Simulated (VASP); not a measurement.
# H2Os3 (P-6m2) in VASP: single point with PBE

Aim: the single point of H2Os3 with PBE.

Everything below comes from runs of VASP 6.6.1. Logs are shortened: lines on timing, memory, paths and dates and some standing lists are left out, and cuts for length are marked.

## (1) The cell of the first run

Symmetry: P-6m2, No. 187, hexagonal system. The conventional cell has a = 2.843 Å, b = 2.843 Å, c = 7.041 Å, α = 90.00°, β = 90.00°, γ = 120.00°. Within 2.5 Å of H (site symmetry 3m) lie 6 Os at 1.87 to 2.13 Å. Os (site symmetry 3m) has 3 H at 1.87 Å and 1 Os at 2.52 Å within 2.6 Å. Os (site symmetry -6m2) has 6 H at 2.13 Å and 12 Os at 2.79 to 2.84 Å within 2.9 Å.

## (2) Single point, PBE

Contents of INCAR:

```
SYSTEM = H2Os3
  ALGO = Normal
  EDIFF = 1E-6
  ENCUT = 560
  GGA = PE
  GGA_COMPAT = .False.
  ISIF = 2
  ISMEAR = 0
  LASPH = .True.
  LCHARG = .False.
  LREAL = .False.
  LWAVE = .False.
  NBANDS = 61
  NELM = 120
  PREC = Accurate
  SIGMA = 0.2
```

Contents of KPOINTS:

```
k-points
0
Gamma
  8 4 4
  0 0 0
```

Contents of POSCAR:

```
H2Os3
1.0
    2.8428668012      0.0000000000      0.0000000000
    0.0000000000      4.9239897388      0.0000000000
    0.0000000000      0.0000000000      7.0411633263
H Os
4 6
Direct
    0.5000000000      0.1666666667      0.1925423906
    1.0000000000      0.6666666667      0.1925423906
    0.5000000000      0.1666666667      0.8074576094
    1.0000000000      0.6666666667      0.8074576094
    0.5000000000      0.5000000000      0.3209671784
    0.0000000000      1.0000000000      0.3209671784
    0.5000000000      0.5000000000      0.6790328216
    0.0000000000      0.0000000000      0.6790328216
    1.0000000000      0.3333333333      0.0000000000
    0.5000000000      0.8333333333      1.0000000000
```

Potentials or basis: VASP PAW PBE potentials, release 64 (H, Os_sv_GW).

The run is started by

```console
$ cat potpaw_PBE.64/H/POTCAR potpaw_PBE.64/Os_sv_GW/POTCAR > POTCAR
$ mpirun -np 1 vasp_std > vasp.out
```

OUTCAR:

```text
SYSTEM = H2Os3
   EDIFF = 1E-6
   ENCUT = 560
   GGA = PE
   ISIF = 2
   ISMEAR = 0
   LASPH = .True.
   LREAL = .False.
   NELM = 120
   PREC = Accurate

 ion  position               nearest neighbor table
   1  0.500  0.167  0.193-   5 1.87   6 1.87   6 1.87
   2  0.000  0.667  0.193-   6 1.87   5 1.87   5 1.87
   3  0.500  0.167  0.807-   7 1.87   8 1.87   8 1.87
   4  0.000  0.667  0.807-   8 1.87   7 1.87   7 1.87
   5  0.500  0.500  0.321-   1 1.87   2 1.87   2 1.87   7 2.52  10 2.79   9 2.79   9 2.79   6 2.84
                             6 2.84   6 2.84   6 2.84
   6  0.000  0.000  0.321-   2 1.87   1 1.87   1 1.87   8 2.52   9 2.79  10 2.79  10 2.79   5 2.84
                             5 2.84   5 2.84   5 2.84
   7  0.500  0.500  0.679-   3 1.87   4 1.87   4 1.87   5 2.52  10 2.79   9 2.79   9 2.79   8 2.84
                             8 2.84   8 2.84   8 2.84
   8  0.000  0.000  0.679-   4 1.87   3 1.87   3 1.87   6 2.52   9 2.79  10 2.79  10 2.79   7 2.84
                             7 2.84   7 2.84   7 2.84
   9  0.000  0.333  0.000-   6 2.79   8 2.79   7 2.79   5 2.79   5 2.79   7 2.79  10 2.84  10 2.84
                            10 2.84  10 2.84
  10  0.500  0.833  0.000-   5 2.79   7 2.79   6 2.79   8 2.79   6 2.79   8 2.79   9 2.84   9 2.84
                             9 2.84   9 2.84

  LATTYP: Found a simple orthorhombic cell.
 ALAT       =     2.8428668012
 B/A-ratio  =     1.7320508076
 C/A-ratio  =     2.4767827052

  Lattice vectors:

 A1 = (   2.8428668012,   0.0000000000,   0.0000000000)
 A2 = (   0.0000000000,   4.9239897388,   0.0000000000)
 A3 = (   0.0000000000,   0.0000000000,   7.0411633263)

Analysis of symmetry for initial positions (statically):
=====================================================================
 Subroutine PRICEL returns following result:

  LATTYP: Found a hexagonal cell.
 ALAT       =     2.8428668012
 C/A-ratio  =     2.4767827052

  Lattice vectors:

 A1 = (  -2.8428668012,   0.0000000000,   0.0000000000)
 A2 = (   1.4214334006,  -2.4619948694,   0.0000000000)
 A3 = (   0.0000000000,   0.0000000000,   7.0411633263)

   2 primitive cells build up your supercell.

 Routine SETGRP: Setting up the symmetry group for a
 simple orthorhombic supercell.

 Subroutine GETGRP returns: Found  4 space group operations
 (whereof  4 operations were pure point group operations)
 out of a pool of  8 trial point group operations.

The static configuration has the point symmetry C_2v.

Analysis of symmetry for dynamics (positions and initial velocities):
=====================================================================
 Subroutine PRICEL returns following result:

  LATTYP: Found a hexagonal cell.
 ALAT       =     2.8428668012
 C/A-ratio  =     2.4767827052

  Lattice vectors:

 A1 = (  -2.8428668012,   0.0000000000,   0.0000000000)
 A2 = (   1.4214334006,  -2.4619948694,   0.0000000000)
 A3 = (   0.0000000000,   0.0000000000,   7.0411633263)

   2 primitive cells build up your supercell.

 Routine SETGRP: Setting up the symmetry group for a
 simple orthorhombic supercell.

 Subroutine GETGRP returns: Found  4 space group operations
 (whereof  4 operations were pure point group operations)
 out of a pool of  8 trial point group operations.

The dynamic configuration has the point symmetry C_2v.

 Subroutine INISYM returns: Found  4 space group operations
 (whereof  4 operations are pure point group operations),
 and found     2 'primitive' translations

----------------------------------------------------------------------------------------

                                     Primitive cell

  volume of cell :      49.2820

  direct lattice vectors                    reciprocal lattice vectors
    -2.842866801  0.000000000  0.000000000    -0.351757599 -0.203087344  0.000000000
     1.421433401 -2.461994869  0.000000000    -0.000000000 -0.406174689  0.000000000
     0.000000000  0.000000000  7.041163326     0.000000000  0.000000000  0.142021986

  length of vectors
     2.842866801  2.842866801  7.041163326     0.406174689  0.406174689  0.142021986

  position of ions in fractional coordinates (direct lattice)
     0.333333333  0.666666667  0.192542391
     0.333333333  0.666666667  0.807457609
     1.000000000  1.000000000  0.320967178
     1.000000000  1.000000000  0.679032822
     0.666666667  0.333333333  0.000000000

  ion indices of the primitive-cell ions
   primitive index   ion index
                 1           1
                 2           3
                 3           5
                 4           7
                 5          10

----------------------------------------------------------------------------------------

 KPOINTS: k-points

Automatic generation of k-mesh.
 Grid dimensions read from file:
 generate k-points for:    8    4    4

 Generating k-lattice:

  Cartesian coordinates                     Fractional coordinates (reciprocal lattice)
     0.043969700  0.000000000  0.000000000     0.125000000  0.000000000  0.000000000
     0.000000000  0.050771836  0.000000000     0.000000000  0.250000000  0.000000000
     0.000000000  0.000000000  0.035505497     0.000000000  0.000000000  0.250000000

  Length of vectors
     0.043969700  0.050771836  0.035505497

  Shift w.r.t. Gamma in fractional coordinates (k-lattice)
     0.000000000  0.000000000  0.000000000

 Subroutine IBZKPT returns following result:
 ===========================================

 Found     45 irreducible k-points:

 Following reciprocal coordinates:
            Coordinates               Weight
  0.000000  0.000000  0.000000      1.000000
  0.125000  0.000000  0.000000      2.000000
  0.250000  0.000000  0.000000      2.000000
  0.375000  0.000000  0.000000      2.000000
  0.500000  0.000000  0.000000      1.000000
  0.000000  0.250000  0.000000      2.000000
[... 16 lines left out ...]
  0.250000  0.250000  0.250000      8.000000
  0.375000  0.250000  0.250000      8.000000
 [... further k-points ...]
   k-points           NKPTS =     45   k-points in BZ     NKDIM =     45   number of bands    NBANDS=     61
   number of dos      NEDOS =    301   number of ions     NIONS =     10
   total plane-waves  NPLWV =  51840
   dimension x,y,z NGX =    24 NGY =   40 NGZ =   54
   dimension x,y,z NGXF=    48 NGYF=   80 NGZF=  108
   ions per type =               4   6
   NGX,Y,Z   is equivalent  to a cutoff of  14.03, 13.50, 12.75 a.u.
   NGXF,Y,Z  is equivalent  to a cutoff of  28.07, 27.01, 25.50 a.u.
 SYSTEM =  H2Os3
   PREC   = accura    normal or accurate (medium, high low for compatibility)
   ISTART =      0    job   : 0-new  1-cont  2-samecut
   ICHARG =      2    charge: 1-file 2-atom 10-const
   ISPIN  =      1    spin polarized calculation?
   LNONCOLLINEAR =      F non collinear calculations
   LSORBIT =      F    spin-orbit coupling
   LASPH  =      T    aspherical Exc in radial PAW
   ENCUT  =  560.0 eV  41.16 Ry    6.42 a.u.   5.49  9.50 13.59*2*pi/ulx,y,z
   NELM   =    120;   NELMIN=  2; NELMDL= -5     # of ELM steps
   EDIFF  = 0.1E-05   stopping-criterion for ELM
   LREAL  =      F    real-space projection
   EDIFFG = 0.1E-04   stopping-criterion for IOM
   NSW    =      0    number of steps for IOM
   IBRION =     -1    ionic relax: 0-MD 1-quasi-New 2-CG
   NFREE  =      0    steps in history (QN), initial steepest desc. (CG)
   ISIF   =      2    stress and relaxation
   ISYM   =      2    0-nonsym 1-usesym 2-fastsym
   POTIM  = 0.5000    time-step for ionic-motion
   TEBEG  =    0.0;   TEEND  =   0.0 temperature during run
   PSTRESS=    0.0 pullay stress
   NELECT =     100.0000    total number of electrons
   NUPDOWN=      -1.0000    fix difference up-down
   EMIN   =  10.00;   EMAX   =-10.00  energy-range for DOS
   EFERMI =   0.00;   METHOD = LEGACY
   ISMEAR =     0;   SIGMA  =   0.20  broadening in eV -4-tet -1-fermi 0-gaus
   EFERMI_NEDOS =   21; number of points for ismear=-14 and -15
   IALGO  =     38    algorithm
   IMIX   =      4    mixing-type and parameters
     AMIX     =   0.40;   BMIX     =  1.00
     AMIX_MAG =   1.60;   BMIX_MAG =  1.00
  volume/ion in A,a.u.               =       9.86        66.51
  Fermi-wavevector in a.u.,A,eV,Ry     =   1.645011  3.108620 36.818198  2.706061
  Thomas-Fermi vector in A             =   2.734880
   LORBIT       =      0    0 simple, 1 ext, 2 COOP (PROOUT), +10 PAW based schemes
   GGA     = PE    functional components
   LHFCALC =     F    Hartree Fock is set to
   AEXX    =    0.0000 exact exchange contribution
   IVDW    =     0    specifies the selected vdW correction
   LEPSILON=     F    determine dielectric tensor
   LRPA    =     F    only Hartree local field effects (RPA)
 non-spin polarized calculation
 Gauss-broadening in eV      SIGMA  =   0.20
  energy-cutoff  :      560.00
  volume of cell :       98.56
 maximum number of plane-waves:      2999
 NGX is ok and might be reduce to    24

 number of electron     100.0000000 magnetization

 Free energy of the ion-electron system (eV)
  ---------------------------------------------------
  ext. energy  EPLUGINS =         0.00000000
  ---------------------------------------------------
  free energy    TOTEN  =       -82.29701117 eV

  energy without entropy =      -82.18922585  energy(sigma->0) =      -82.24311851

 E-fermi :  12.2030     XC(G=0): -13.9341

 val. band max:       12.1919052259   @ k =   0.3750   0.0000   0.2500
 cond. band min:      12.2095737257   @ k =   0.2500   0.5000   0.2500
 fundamental gap:      0.0176684998
 Fermi energy:        12.2029986805

 k-point     1 :       0.0000    0.0000    0.0000
  band No.  band energies     occupation
      1     -74.6877      2.00000
      2     -74.6511      2.00000
      3     -74.3877      2.00000
      4     -74.3538      2.00000
      5     -74.3491      2.00000
      6     -74.3143      2.00000
[... 53 lines left out ...]
     60      15.0469      0.00000
     61      17.0742      0.00000

 k-point     2 :       0.1250    0.0000    0.0000
  band No.  band energies     occupation
      1     -74.6836      2.00000
      2     -74.6500      2.00000
      3     -74.3839      2.00000
      4     -74.3527      2.00000
      5     -74.3453      2.00000
      6     -74.3134      2.00000
[... 53 lines left out ...]
     60      15.9488      0.00000
     61      17.2914      0.00000

 k-point     3 :       0.2500    0.0000    0.0000
  band No.  band energies     occupation
      1     -74.6731      2.00000
      2     -74.6476      2.00000
      3     -74.3742      2.00000
      4     -74.3506      2.00000
      5     -74.3352      2.00000
      6     -74.3109      2.00000
[... 1333 lines left out ...]
     60      17.2081      0.00000
     61      18.1644      0.00000

 k-point    24 :       0.3750    0.2500    0.2500
  band No.  band energies     occupation
      1     -74.6588      2.00000
      2     -74.6491      2.00000
      3     -74.3612      2.00000
      4     -74.3520      2.00000
      5     -74.3214      2.00000
      6     -74.3123      2.00000
[... 53 lines left out ...]
     60      16.9049      0.00000
     61      17.2091      0.00000

 [... further k-points ...]

------------------------ aborting loop because EDIFF is reached ----------------------------------------

  FORCE on cell =-STRESS in cart. coord.  units (eV):
  Direction    XX          YY          ZZ          XY          YZ          ZX
  --------------------------------------------------------------------------------------
  -------------------------------------------------------------------------------------
  Total       -0.6056011     -0.6987833     -0.6105954      0.0000000      0.0000000      0.0000000
  in kB       -9.8441712    -11.3588667     -9.9253543      0.0000000      0.0000000      0.0000000
  external PRESSURE =     -10.3761307 kB  Pullay stress =       0.0000000 kB

 VOLUME and BASIS-vectors are now :
 -----------------------------------------------------------------------------
  energy-cutoff  :      560.00
  volume of cell :       98.56
      direct lattice vectors                 reciprocal lattice vectors
     2.842866801  0.000000000  0.000000000     0.351757599  0.000000000  0.000000000
     0.000000000  4.923989739  0.000000000     0.000000000  0.203087344  0.000000000
     0.000000000  0.000000000  7.041163326     0.000000000  0.000000000  0.142021986

 POSITION                                       TOTAL-FORCE (eV/Angst)
 -----------------------------------------------------------------------------------
      1.42143      0.82066      1.35572        -0.000000      0.014635      0.046864
      0.00000      3.28266      1.35572        -0.000000      0.014635      0.046864
      1.42143      0.82066      5.68544        -0.000000      0.014635     -0.046864
      0.00000      3.28266      5.68544        -0.000000      0.014635     -0.046864
      1.42143      2.46199      2.25998        -0.000000     -0.015106     -0.179529
      0.00000      0.00000      2.25998        -0.000000     -0.015106     -0.179529
      1.42143      2.46199      4.78118         0.000000     -0.015106      0.179529
      0.00000      0.00000      4.78118        -0.000000     -0.015106      0.179529
      0.00000      1.64133      0.00000        -0.000000      0.000942     -0.000000
      1.42143      4.10332      0.00000         0.000000      0.000942     -0.000000
 -----------------------------------------------------------------------------------
    total drift:                                0.000000     -0.000036      0.000000

  FREE ENERGIE OF THE ION-ELECTRON SYSTEM (eV)
  ---------------------------------------------------
  free  energy   TOTEN  =       -82.2970111714 eV

  energy  without entropy=      -82.1892258468  energy(sigma->0) =      -82.24311851
```

It took 7.1 min on 1 thread of Intel Xeon 6975P-C (Granite Rapids), shared host; peak memory 0.36 GiB.

Results:

* Free energy: -82.2970 eV
* Pressure: -1.0 GPa
* Largest force: 0.180 eV/Å
* Band gap on the k mesh: zero (bands 50 and 51 overlap by 2.27 eV)

Forces on the atoms (eV/Å):
```
H    0.000  0.015  0.047
H    0.000  0.015  0.047
H    0.000  0.015 -0.047
H    0.000  0.015 -0.047
Os   0.000 -0.015 -0.180
Os   0.000 -0.015 -0.180
Os   0.000 -0.015  0.180
Os   0.000 -0.015  0.180
Os   0.000  0.001  0.000
Os   0.000  0.001  0.000
```

Caveat: spin-orbit coupling is left out, which moves the levels of the heavy elements.
